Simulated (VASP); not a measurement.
Wanted: the native input for a VASP 6.6.1 run.

```
Task                   : single point
Functional             : LDA
Potentials or basis    : VASP PAW LDA potentials, release 64 (Sn_d, O)
Cutoff                 : 600 eV
k mesh                 : 6 × 6 × 8
Occupations            : gaussian, width 0.02 eV
Spin                   : no spin polarisation
Dipole correction      : no
Further INCAR settings : ALGO = Normal; EDIFF = 1e-06; NBANDS = 35
```

The structure of SnO2 lies in POSCAR:

```
SnO2
1.0
    4.7201607869      0.0000000000      0.0000000000
    0.0000000000      4.7201607869      0.0000000000
    0.0000000000      0.0000000000      3.1887079791
Sn O
2 4
Direct
    0.0000000000      0.0000000000      0.0000000000
    0.5000000000      0.5000000000      0.5000000000
    0.3060739843      0.3060739843      0.0000000000
    0.1939260157      0.8060739843      0.5000000000
    0.6939260157      0.6939260157      0.0000000000
    0.8060739843      0.1939260157      0.5000000000
```

One way to write it, as run:

INCAR

```
SYSTEM = SnO2
ALGO = Normal ; EDIFF = 1E-6
ENCUT = 600 ; GGA_COMPAT = .FALSE.
ISIF = 2 ; ISMEAR = 0
LASPH = .TRUE. ; LCHARG = .FALSE.
LREAL = .FALSE. ; LWAVE = .FALSE.
NBANDS = 35 ; NELM = 120
PREC = Accurate ; SIGMA = 0.02
```

KPOINTS

```
k-points
0
G
  6 6 8
  0 0 0
```

Potentials or basis: VASP PAW LDA potentials, release 64 (Sn_d, O).

Run with:

```bash
$ cat potpaw_LDA.64/Sn_d/POTCAR potpaw_LDA.64/O/POTCAR > POTCAR
$ mpirun -np 1 vasp_std > vasp.out
```

Results of the run:

```json
{
 "Pressure": "1.2 GPa",
 "Largest force": "0.026 eV/Å",
 "Band gap on the k mesh": "1.21 eV"
}
```

Caveat: spin-orbit coupling is left out, which moves the levels of the heavy elements.

Run time: 110 s on 1 thread of Intel(R) Xeon(R) Processor (Emerald Rapids), on a shared host, peak memory 0.25 GiB.
